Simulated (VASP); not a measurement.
# Si (Fd-3m) in VASP: a series of runs

Runs on Si. Level: PBEsol. Tasks: elastic constants.

Program: VASP 6.6.1. These are calculated values, not measurements. Logs are shortened: lines on timing, memory, paths and dates and some standing lists are left out, and cuts for length are marked.

### Step 1. The cell of the first run

Symmetry: Fd-3m, No. 227, cubic system. The conventional cell has a = 5.215 Å, b = 5.215 Å, c = 5.215 Å, α = 90.00°, β = 90.00°, γ = 90.00°. Si (site symmetry -43m) has 4 Si at 2.26 Å within 3.0 Å.

### Step 2. Elastic constants, PBEsol

File INCAR:

```
SYSTEM = Si
PREC = Accurate
ENCUT = 600
EDIFF = 1E-8
ISMEAR = 0
SIGMA = 0.01
LREAL = .FALSE.
LASPH = .TRUE.
NELM = 80
ALGO = Normal
ISIF = 3
LWAVE = .FALSE.
LCHARG = .FALSE.
GGA = PS
IBRION = 6
NFREE = 2
POTIM = 0.015
NSW = 1
```

File KPOINTS:

```
Automatic mesh
0
G
  8 8 8
  0 0 0
```

File POSCAR:

```
Si
1.0
    0.0000000000      2.6073048143      2.6073048143
    2.6073048143      0.0000000000      2.6073048143
    2.6073048143      2.6073048143      0.0000000000
Si
2
Direct
    0.2500000000      0.2500000000      0.2500000000
    0.0000000000      0.0000000000      0.0000000000
```

Potentials or basis: VASP PAW PBE potentials, release 64 (Si).

Run with:

```bash
$ cat potpaw_PBE.64/Si/POTCAR > POTCAR
$ mpirun -np 1 vasp_std > vasp.out
```

OUTCAR:

```text
SYSTEM = Si
   PREC = Accurate
   ENCUT = 600
   EDIFF = 1E-8
   ISMEAR = 0
   LREAL = .FALSE.
   LASPH = .TRUE.
   NELM = 80
   ISIF = 3
   GGA = PS
   IBRION = 6
   NFREE = 2
   POTIM = 0.015
   NSW = 1

 ion  position               nearest neighbor table
   1  0.250  0.250  0.250-   2 2.26   2 2.26   2 2.26   2 2.26
   2  0.000  0.000  0.000-   1 2.26   1 2.26   1 2.26   1 2.26

  LATTYP: Found a face centered cubic cell.
 ALAT       =     5.2146096286

  Lattice vectors:

 A1 = (   0.0000000000,   2.6073048143,   2.6073048143)
 A2 = (   2.6073048143,   0.0000000000,   2.6073048143)
 A3 = (   2.6073048143,   2.6073048143,   0.0000000000)

Analysis of symmetry for initial positions (statically):
=====================================================================
 Subroutine PRICEL returns:
 Original cell was already a primitive cell.

 Routine SETGRP: Setting up the symmetry group for a
 face centered cubic supercell.

 Subroutine GETGRP returns: Found 48 space group operations
 (whereof 24 operations were pure point group operations)
 out of a pool of 48 trial point group operations.

The static configuration has the point symmetry T_d .
 The point group associated with its full space group is O_h .

Analysis of symmetry for dynamics (positions and initial velocities):
=====================================================================
 Subroutine PRICEL returns:
 Original cell was already a primitive cell.

 Routine SETGRP: Setting up the symmetry group for a
 face centered cubic supercell.

 Subroutine GETGRP returns: Found 48 space group operations
 (whereof 24 operations were pure point group operations)
 out of a pool of 48 trial point group operations.

The dynamic configuration has the point symmetry T_d .
 The point group associated with its full space group is O_h .

 Subroutine INISYM returns: Found 48 space group operations
 (whereof 24 operations are pure point group operations),
 and found     1 'primitive' translations

----------------------------------------------------------------------------------------

                                     Primitive cell

  volume of cell :      35.4491

  direct lattice vectors                    reciprocal lattice vectors
     0.000000000  2.607304814  2.607304814    -0.191768909  0.191768909  0.191768909
     2.607304814  0.000000000  2.607304814     0.191768909 -0.191768909  0.191768909
     2.607304814  2.607304814  0.000000000     0.191768909  0.191768909 -0.191768909

  length of vectors
     3.687285830  3.687285830  3.687285830     0.332153494  0.332153494  0.332153494

  position of ions in fractional coordinates (direct lattice)
     0.250000000  0.250000000  0.250000000
     0.000000000  0.000000000  0.000000000

  ion indices of the primitive-cell ions
   primitive index   ion index
                 1           1
                 2           2

----------------------------------------------------------------------------------------

 KPOINTS: Automatic mesh

Automatic generation of k-mesh.
 Grid dimensions read from file:
 generate k-points for:    8    8    8

 Generating k-lattice:

  Cartesian coordinates                     Fractional coordinates (reciprocal lattice)
    -0.023971114  0.023971114  0.023971114     0.125000000  0.000000000  0.000000000
     0.023971114 -0.023971114  0.023971114     0.000000000  0.125000000  0.000000000
     0.023971114  0.023971114 -0.023971114     0.000000000  0.000000000  0.125000000

  Length of vectors
     0.041519187  0.041519187  0.041519187

  Shift w.r.t. Gamma in fractional coordinates (k-lattice)
     0.000000000  0.000000000  0.000000000

 Subroutine IBZKPT returns following result:
 ===========================================

 Found     29 irreducible k-points:

 Following reciprocal coordinates:
            Coordinates               Weight
  0.000000  0.000000  0.000000      1.000000
  0.125000  0.000000  0.000000      8.000000
  0.250000  0.000000  0.000000      8.000000
  0.375000  0.000000  0.000000      8.000000
[... 48 lines left out ...]
   TEBEG  =    0.0;   TEEND  =   0.0 temperature during run
   PSTRESS=    0.0 pullay stress
   NELECT =       8.0000    total number of electrons
   NUPDOWN=      -1.0000    fix difference up-down
   EMIN   =  10.00;   EMAX   =-10.00  energy-range for DOS
   EFERMI =   0.00;   METHOD = LEGACY
   ISMEAR =     0;   SIGMA  =   0.01  broadening in eV -4-tet -1-fermi 0-gaus
   EFERMI_NEDOS =   21; number of points for ismear=-14 and -15
   IALGO  =     38    algorithm
   IMIX   =      4    mixing-type and parameters
     AMIX     =   0.40;   BMIX     =  1.00
     AMIX_MAG =   1.60;   BMIX_MAG =  1.00
  volume/ion in A,a.u.               =      17.72       119.61
  Fermi-wavevector in a.u.,A,eV,Ry     =   0.996712  1.883513 13.516501  0.993435
  Thomas-Fermi vector in A             =   2.128819
   LORBIT       =      0    0 simple, 1 ext, 2 COOP (PROOUT), +10 PAW based schemes
   GGA     = PS    functional components
   LHFCALC =     F    Hartree Fock is set to
   AEXX    =    0.0000 exact exchange contribution
   IVDW    =     0    specifies the selected vdW correction
   LEPSILON=     F    determine dielectric tensor
   LRPA    =     F    only Hartree local field effects (RPA)
 finite differences with symmetry
 non-spin polarized calculation
 Gauss-broadening in eV      SIGMA  =   0.01
  energy-cutoff  :      600.00
  volume of cell :       35.45
 maximum number of plane-waves:      1243
 NGX is ok and might be reduce to    30
   NGX = 15   NGY = 15   NGZ = 15

--------------------------------------- Ionic step        1  -------------------------------------------

 number of electron       8.0000001 magnetization

 Free energy of the ion-electron system (eV)
  ---------------------------------------------------
  ext. energy  EPLUGINS =         0.00000000
  ---------------------------------------------------
  free energy    TOTEN  =       -11.28864671 eV

  energy without entropy =      -11.28864671  energy(sigma->0) =      -11.28864671

------------------------ aborting loop because EDIFF is reached ----------------------------------------

  FORCE on cell =-STRESS in cart. coord.  units (eV):
  Direction    XX          YY          ZZ          XY          YZ          ZX
  --------------------------------------------------------------------------------------
  -------------------------------------------------------------------------------------
  Total        3.3583479      3.3583479      3.3583479     -0.0000000      0.0000000      0.0000000
  in kB      151.7856990    151.7856990    151.7856990     -0.0000000      0.0000000      0.0000000
  external PRESSURE =     151.7856990 kB  Pullay stress =       0.0000000 kB
[... 89 lines left out ...]
  FREE ENERGIE OF THE ION-ELECTRON SYSTEM (eV)
  ---------------------------------------------------
  free  energy   TOTEN  =       -11.2329749770 eV

  energy  without entropy=      -11.2329749770  energy(sigma->0) =      -11.23297498

 E-fermi :   7.0324     XC(G=0):  -9.9685

 val. band max:        6.9671738013   @ k =   0.0000   0.0000   0.0000
 cond. band min:       7.1956025425   @ k =   0.3750   0.0000   0.3750
 fundamental gap:      0.2284287412
 Fermi energy:         7.0324299273

 k-point     1 :       0.0000    0.0000    0.0000
  band No.  band energies     occupation
      1      -5.8345      2.00000
      2       6.8558      2.00000
      3       6.9672      2.00000
      4       6.9672      2.00000
      5       9.4664      0.00000
      6       9.4664      0.00000
      7       9.5147      0.00000
      8      11.5129      0.00000
[... 243 lines left out ...]
 k-point    24 :      -0.3750    0.2500    0.1250
  band No.  band energies     occupation
      1      -2.6145      2.00000
      2      -0.3274      2.00000
      3       3.1119      2.00000
      4       4.5067      2.00000
      5       9.9057      0.00000
      6      10.2170      0.00000
      7      13.0133      0.00000
      8      14.3337      0.00000

 [... further k-points ...]

[... ionic steps 4 to 12 ...]

--------------------------------------- Ionic step       13  -------------------------------------------

 number of electron       8.0000001 magnetization

------------------------ aborting loop because EDIFF is reached ----------------------------------------
[... 67 lines left out ...]
--------------------------------------- Ionic step       15  -------------------------------------------

 number of electron       8.0000000 magnetization

 Free energy of the ion-electron system (eV)
  ---------------------------------------------------
  ext. energy  EPLUGINS =         0.00000000
  ---------------------------------------------------
  free energy    TOTEN  =       -11.28672330 eV

  energy without entropy =      -11.28672330  energy(sigma->0) =      -11.28672330

 E-fermi :   7.2900     XC(G=0): -10.0270

 val. band max:        7.1723821445   @ k =   0.0000   0.0000   0.0000
 cond. band min:       7.3785528146   @ k =   0.0000   0.3750   0.3750
 fundamental gap:      0.2061706700
 Fermi energy:         7.2899839606

 k-point     1 :       0.0000    0.0000    0.0000
  band No.  band energies     occupation
      1      -5.7811      2.00000
      2       7.0214      2.00000
      3       7.0975      2.00000
      4       7.1724      2.00000
      5       9.6103      0.00000
      6       9.6511      0.00000
      7       9.6935      0.00000
      8      11.8649      0.00000
[... 282 lines left out ...]
  FREE ENERGIE OF THE ION-ELECTRON SYSTEM (eV)
  ---------------------------------------------------
  free  energy   TOTEN  =       -11.2867233019 eV

  energy  without entropy=      -11.2867233019  energy(sigma->0) =      -11.28672330

 INTERNAL STRAIN TENSORS FROM STRAINED CELLS
 ============================================

 INTERNAL STRAIN TENSOR FOR ION    1 for displacements in x,y,z  (eV/Angst):
          X           Y           Z          XY          YZ          ZX
  --------------------------------------------------------------------------------
  x    -0.00000     0.00000    -0.00000    -0.00000   -16.05829     0.00000
  y    -0.00000     0.00000    -0.00000     0.00000     0.00000   -16.05828
  z    -0.00000     0.00000     0.00000   -16.05833    -0.00000     0.00000

 INTERNAL STRAIN TENSORS FROM DISPLACED ATOMS
 ============================================

 INTERNAL STRAIN TENSOR FOR ION    1 for displacements in x,y,z  (eV/Angst):
          X           Y           Z          XY          YZ          ZX
  --------------------------------------------------------------------------------
  x    -0.00000     0.00000     0.00000     0.00000   -16.05724     0.00000
  y     0.00000     0.00000     0.00000     0.00000     0.00000   -16.05724
  z     0.00000     0.00000    -0.00000   -16.05724     0.00000     0.00000

 INTERNAL STRAIN TENSOR FOR ION    2 for displacements in x,y,z  (eV/Angst):
          X           Y           Z          XY          YZ          ZX
  --------------------------------------------------------------------------------
  x     0.00000    -0.00000    -0.00000     0.00000    16.05724     0.00000
  y    -0.00000    -0.00000    -0.00000     0.00000     0.00000    16.05724
  z    -0.00000    -0.00000     0.00000    16.05724     0.00000     0.00000

 Eigenvectors and eigenvalues of the dynamical matrix
 ----------------------------------------------------

   1 f  =   17.248750 THz   108.377094 2PiTHz  575.356375 cm-1    71.335067 meV
             X         Y         Z           dx          dy          dz
      1.303652  1.303652  1.303652     0.000000   -0.707107    0.000000
      0.000000  0.000000  0.000000     0.000000    0.707107    0.000000
[... 21 lines left out ...]
   6 f  =    0.000000 THz     0.000000 2PiTHz    0.000000 cm-1     0.000000 meV
             X         Y         Z           dx          dy          dz
      1.303652  1.303652  1.303652     0.000000    0.000000    0.707107
      0.000000  0.000000  0.000000     0.000000    0.000000    0.707107

--------------------------------------------------------------------------------------------------------

 ELASTIC MODULI CONTR FROM IONIC RELAXATION (kBar)
 Direction    XX          YY          ZZ          XY          YZ          ZX
 --------------------------------------------------------------------------------
 XX          -0.0000      0.0000      0.0000      0.0000     -0.0000      0.0000
 YY           0.0000     -0.0000     -0.0000      0.0000      0.0000      0.0000
 ZZ           0.0000     -0.0000     -0.0000     -0.0000      0.0000      0.0000
 XY           0.0000      0.0000     -0.0000   -681.6927      0.0000      0.0000
 YZ          -0.0000      0.0000      0.0000      0.0000   -681.6927      0.0000
 ZX           0.0000      0.0000      0.0000      0.0000      0.0000   -681.6927
 --------------------------------------------------------------------------------

 TOTAL ELASTIC MODULI (kBar)
 Direction    XX          YY          ZZ          XY          YZ          ZX
 --------------------------------------------------------------------------------
 XX        1969.0442   1079.3227   1079.3227      0.0000     -0.0000      0.0000
 YY        1079.3227   1969.0442   1079.3227      0.0000      0.0000     -0.0000
 ZZ        1079.3227   1079.3227   1969.0442     -0.0000      0.0000     -0.0000
 XY           0.0000      0.0000     -0.0000    761.7910      0.0000      0.0000
 YZ          -0.0000      0.0000      0.0000      0.0000    761.7910      0.0000
 ZX           0.0000     -0.0000     -0.0000      0.0000      0.0000    761.7910
 --------------------------------------------------------------------------------
```

Wall time 3 min (1 thread of Intel Xeon 6975P-C (Granite Rapids), shared host); peak memory 0.23 GiB.

What came out:

| Property | Result |
| --- | --- |
| Elastic constants C11, C12, C44 | 212, 123, 76 GPa |
| Voigt bulk modulus | 153 GPa |
| Highest phonon frequency at Γ | 575 cm⁻¹ |

Phonon frequencies in cm⁻¹ (negative: imaginary):
```tsv
q point	frequencies
(0.000, 0.000, 0.000)	0 0 0 575 575 575
```

Elastic tensor in Voigt notation (GPa, in the Cartesian axes of the cell as first typed):
```
212 123 123   0   0   0
123 212 123   0   0   0
123 123 212   0   0   0
  0   0   0  76   0   0
  0   0   0   0  76   0
  0   0   0   0   0  76
```

Clamped-ion elastic tensor (GPa):
```
212 123 123   0   0   0
123 212 123   0   0   0
123 123 212   0   0   0
  0   0   0 144   0   0
  0   0   0   0 144   0
  0   0   0   0   0 144
```

On the elastic constants: the cell is under a pressure of 15.2 GPa, the mean of the first three numbers on the first "in kB" line of OUTCAR. By the convention of its IBRION = 6 tables, VASP leaves the pressure out of the nine constants of the upper-left block (C11, C12, …, C33). The slopes of stress against strain, which give the moduli and decide stability, include it. So 15.2 GPa was added to those nine, and the others, such as C44, are unchanged. That makes C11 212 GPa in place of 197, and the Voigt bulk modulus 153 GPa in place of 138. The table in the OUTCAR excerpt is as VASP printed it.

Caveat: the cell is under stress, which shifts elastic constants; the PAW data sets were made with another functional, which shifts forces and pressure a little.

### Step 3. Elastic constants, PBEsol

This run uses another cell than the first one, of 18.36 Å³/atom.

File INCAR:

```
SYSTEM = Si
PREC = Accurate ; ENCUT = 600
EDIFF = 1E-8 ; ISMEAR = 0
SIGMA = 0.01 ; LREAL = .FALSE.
LASPH = .TRUE. ; NELM = 60
ALGO = Normal ; ISIF = 3
LWAVE = .FALSE. ; LCHARG = .FALSE.
GGA = PS ; IBRION = 6
NFREE = 2 ; POTIM = 0.015
NSW = 1
```

KPOINTS is that of step 2.

File POSCAR:

```
Si
1.0
    0.0000000000      2.6380907147      2.6380907147
    2.6380907147      0.0000000000      2.6380907147
    2.6380907147      2.6380907147      0.0000000000
Si
2
Direct
    0.2500000000      0.2500000000      0.2500000000
    0.0000000000      0.0000000000      0.0000000000
```

Potentials or basis: VASP PAW PBE potentials, release 64 (Si).

Run with:

```bash
$ cat potpaw_PBE.64/Si/POTCAR > POTCAR
$ mpirun -np 1 vasp_std > vasp.out
```

OUTCAR:

```text
SYSTEM = Si
   PREC = Accurate
   ENCUT = 600
   EDIFF = 1E-8
   ISMEAR = 0
   LREAL = .FALSE.
   LASPH = .TRUE.
   NELM = 60
   ISIF = 3
   GGA = PS
   IBRION = 6
   NFREE = 2
   POTIM = 0.015
   NSW = 1

 ion  position               nearest neighbor table
   1  0.250  0.250  0.250-   2 2.28   2 2.28   2 2.28   2 2.28
   2  0.000  0.000  0.000-   1 2.28   1 2.28   1 2.28   1 2.28
[... 716 lines left out ...]
             X         Y         Z           dx          dy          dz
      1.319045  1.319045  1.319045     0.000000   -0.707107    0.000000
      0.000000  0.000000  0.000000     0.000000    0.707107    0.000000
[... 21 lines left out ...]
   6 f  =    0.000000 THz     0.000000 2PiTHz    0.000000 cm-1     0.000000 meV
             X         Y         Z           dx          dy          dz
      1.319045  1.319045  1.319045     0.000000    0.000000    0.707107
      0.000000  0.000000  0.000000     0.000000    0.000000    0.707107

--------------------------------------------------------------------------------------------------------

 ELASTIC MODULI CONTR FROM IONIC RELAXATION (kBar)
 Direction    XX          YY          ZZ          XY          YZ          ZX
 --------------------------------------------------------------------------------
 XX           0.0000      0.0000      0.0000      0.0000      0.0000      0.0000
 YY           0.0000      0.0000      0.0000      0.0000      0.0000      0.0000
 ZZ           0.0000      0.0000      0.0000      0.0000      0.0000      0.0000
 XY           0.0000      0.0000      0.0000   -545.8842      0.0000      0.0000
 YZ           0.0000      0.0000      0.0000      0.0000   -545.8842      0.0000
 ZX           0.0000      0.0000      0.0000      0.0000      0.0000   -545.8842
 --------------------------------------------------------------------------------

 TOTAL ELASTIC MODULI (kBar)
 Direction    XX          YY          ZZ          XY          YZ          ZX
 --------------------------------------------------------------------------------
 XX        1850.2043    935.4539    935.4539     -0.0000      0.0000     -0.0000
 YY         935.4539   1850.2043    935.4539     -0.0000      0.0000      0.0000
 ZZ         935.4539    935.4539   1850.2043      0.0000      0.0000      0.0000
 XY          -0.0000     -0.0000      0.0000    768.5248      0.0000     -0.0000
 YZ           0.0000      0.0000      0.0000      0.0000    768.5248     -0.0000
 ZX          -0.0000      0.0000      0.0000     -0.0000     -0.0000    768.5248
 --------------------------------------------------------------------------------
```

OSZICAR:

```text
N       E                     dE             d eps       ncg     rms          rms(c)
DAV:   1     0.783844195268E+01    0.78384E+01   -0.37897E+03   464   0.881E+02
[... 162 lines left out ...]
DAV:   2    -0.113867669969E+02   -0.36577E-03   -0.51044E-03  2536   0.619E-01    0.823E-02
DAV:   3    -0.113866628428E+02    0.10415E-03   -0.24792E-04  1760   0.984E-02    0.120E-02
DAV:   4    -0.113866612072E+02    0.16356E-05   -0.24691E-05  2224   0.379E-02    0.522E-03
DAV:   5    -0.113866594093E+02    0.17979E-05   -0.53454E-06  2016   0.140E-02    0.915E-04
DAV:   6    -0.113866594071E+02    0.21607E-08   -0.63404E-07  2016   0.570E-03    0.796E-04
DAV:   7    -0.113866593943E+02    0.12812E-07   -0.59508E-08  1992   0.146E-03    0.110E-04
DAV:   8    -0.113866593946E+02   -0.30241E-09   -0.41556E-09  1136   0.518E-04
  15 F= -.11386659E+02 E0= -.11386659E+02  d E =-.280078E-25
```

It took 2.6 min on 1 thread of Intel Xeon 6975P-C (Granite Rapids), shared host; peak memory 0.22 GiB.

Results:

```
Elastic constants C11, C12, C44 : 195, 104, 77 GPa
Voigt bulk modulus              : 134 GPa
Highest phonon frequency at Γ   : 556 cm⁻¹
```

Phonon frequencies in cm⁻¹ (negative: imaginary):
| q point | frequencies |
| --- | --- |
| (0.000, 0.000, 0.000) | 0 0 0 556 556 556 |

Elastic tensor in Voigt notation (GPa, in the Cartesian axes of the cell as first typed):
```
195 104 104   0   0   0
104 195 104   0   0   0
104 104 195   0   0   0
  0   0   0  77   0   0
  0   0   0   0  77   0
  0   0   0   0   0  77
```

Clamped-ion elastic tensor (GPa):
```
195 104 104   0   0   0
104 195 104   0   0   0
104 104 195   0   0   0
  0   0   0 131   0   0
  0   0   0   0 131   0
  0   0   0   0   0 131
```

On the elastic constants: here the cell is under a pressure of 10.1 GPa, so 10.1 GPa was added to the nine constants of the upper-left block (C11, C12, …, C33). That makes C11 195 GPa in place of 185, and the Voigt bulk modulus 134 GPa in place of 124. The table in the OUTCAR excerpt is as VASP printed it.

Caveat: the cell is under stress, which shifts elastic constants; the PAW data sets were made with another functional, which shifts forces and pressure a little.
